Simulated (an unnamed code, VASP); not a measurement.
**Be in VASP and in the unnamed code**

INCAR

```
SYSTEM = Be
  ALGO = Normal
  EDIFF = 1E-6
  ENCUT = 520
  GGA = PE
  ISIF = 2
  ISMEAR = 0
  LASPH = .True.
  LCHARG = .True.
  LELF = .True.
  LREAL = .False.
  LVHAR = .True.
  LWAVE = .False.
  NBANDS = 13
  NELM = 100
  PREC = Accurate
  SIGMA = 0.1
```

File KPOINTS:

```
k-points
0
Gamma
  8 8 8
  0 0 0
```

File POSCAR:

```
Be
1.0
   -1.3413497800      1.3413497800      5.7016727200
    1.3413497800     -1.3413497800      5.7016727200
    1.3413497800      1.3413497800     -5.7016727200
Be
5
Direct
    0.8890520300      0.8890520300      0.0000000000
    0.1109479700      0.1109479700      0.0000000000
    0.5000000000      0.5000000000      0.0000000000
    0.3055556100      0.3055556100      0.0000000000
    0.6944443900      0.6944443900      0.0000000000
```

Input for the unnamed code:

```yaml
crystal:
  lattice:
    - [-1.34134978, 1.34134978, 5.70167272]
    - [1.34134978, -1.34134978, 5.70167272]
    - [1.34134978, 1.34134978, -5.70167272]
  atoms:
    - { symbol: Be, position: [0.88905203, 0.88905203, 0.0] }
    - { symbol: Be, position: [0.11094797, 0.11094797, 0.0] }
    - { symbol: Be, position: [0.5, 0.5, 0.0] }
    - { symbol: Be, position: [0.30555561, 0.30555561, 0.0] }
    - { symbol: Be, position: [0.69444439, 0.69444439, 0.0] }
basis:
  ecutwfc: 420
kpoints:
  mp_grid: { grid: [8, 8, 8] }
hamiltonian:
  xc: pbe
scf:
  occupations: { method: gaussian, width: 0.1 }
  lower_state_search: "off"
output:
  forces: true
  stress: true
  eigenvalues: true
```

Alike in both runs: task single point; functional PBE; k mesh 8 × 8 × 8; occupations gaussian, width 0.1 eV; no spin polarisation.

|  | VASP | unnamed code |
| --- | --- | --- |
| version | VASP 6.6.1 | unnamed code |
| potentials or method | VASP PAW PBE potentials, release 64 (Be) | scalar-relativistic, plane waves, PAW |
| plane-wave cutoff (eV) | 520 | 420 |
| valence electrons in the cell | 10 | 10 |

The unnamed code gave:

```
gap on the k mesh at the Fermi level (eV)                     : none
pressure (GPa)                                                : -0.6
traceless stress, the component that is largest in VASP (GPa) : 10.78
rms of the force components (eV/Å)                            : 0.646
```

Problem. Which values does VASP return?

Solution. gap on the k mesh at the Fermi level (eV): none; pressure (GPa): -0.4; traceless stress, the component that is largest in VASP (GPa): 10.80; rms of the force components (eV/Å): 0.648.

Atom by atom the forces differ by 0.002 eV/Å (rms over components). A gap of «none» marks a metal or a gap that the smearing closes. The functional is the same, so the differences come from potentials, cutoffs and numerics.

The k mesh is coarse, so the values compare programs but aren't converged.

Time and hardware:

|  | VASP | unnamed code |
| --- | --- | --- |
| wall time | not given | 3.5 s |
| run on | 1 core | 1 thread |
| processor | Intel Xeon Platinum 8488C (Sapphire Rapids) | Intel Xeon at 2.5 GHz (Skylake/Cascade Lake) |
| launch command | `mpirun -np 1 vasp_std > vasp.out` | `dft run input.yaml --threads 1 --pin off --max-ram 2560MiB --backend cpu --events-out ev --progress --plain --runs-dir out` |

Each time is that of a single run on a shared host, so it is rough. A time includes anything else that the run computed. The unnamed code was a development build.
